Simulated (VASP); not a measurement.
Set up this calculation in VASP 6.6.1, as the native input.

| Property | Result |
| --- | --- |
| Task | single point |
| Functional | PBE |
| Potentials or basis | VASP PAW PBE potentials, release 64 (Si, N) |
| Cutoff | 600 eV |
| k mesh | 4 × 4 × 4 |
| Occupations | gaussian, width 0.2 eV |
| Spin | no spin polarisation |
| Dipole correction | no |
| Further INCAR settings | ALGO = Normal; EDIFF = 1e-06; NBANDS = 19 |

The structure of Si3N2 lies in POSCAR:

```
Si3N2
1.0
    4.7629786209      0.0000000032      0.0000000000
   -2.3814893133      4.1248604818      0.0000000000
    0.0000000000      0.0000000000      3.3829841569
Si N
3 2
Direct
    0.3333333333      0.6666666667      0.0000000000
    0.6666666667      0.3333333333      0.0000000000
    0.0000000000      0.0000000000      0.5000000000
    0.3333333333      0.6666666667      0.5000000000
    0.6666666667      0.3333333333      0.5000000000
```

The cell was generated, and may not be a known phase.

The input as run:

INCAR

```
SYSTEM = Si3N2
ALGO = Normal
EDIFF = 1E-6
ENCUT = 600
GGA = PE
GGA_COMPAT = .FALSE.
ISIF = 2
ISMEAR = 0
LASPH = .TRUE.
LCHARG = .TRUE.
LELF = .TRUE.
LREAL = .FALSE.
LVHAR = .TRUE.
LWAVE = .FALSE.
NBANDS = 19
NELM = 120
PREC = Accurate
SIGMA = 0.2
```

KPOINTS

```
k-points
0
G
  4 4 4
  0 0 0
```

Potentials or basis: VASP PAW PBE potentials, release 64 (Si, N).

The run is started by

```sh
$ cat potpaw_PBE.64/Si/POTCAR potpaw_PBE.64/N/POTCAR > POTCAR
$ mpirun -np 1 vasp_std > vasp.out
```

It gave:

The pressure is 0.1 GPa. The band gap on the k mesh is zero (bands 11 and 12 overlap by 4.00 eV).

Caveat: the k points lie up to 0.46 Å⁻¹ apart, too coarse for converged energies and pressures of a metal.

Wall time 20 s on 1 thread of Intel Xeon 8481C, with other jobs on the host, peak memory 0.2 GiB.
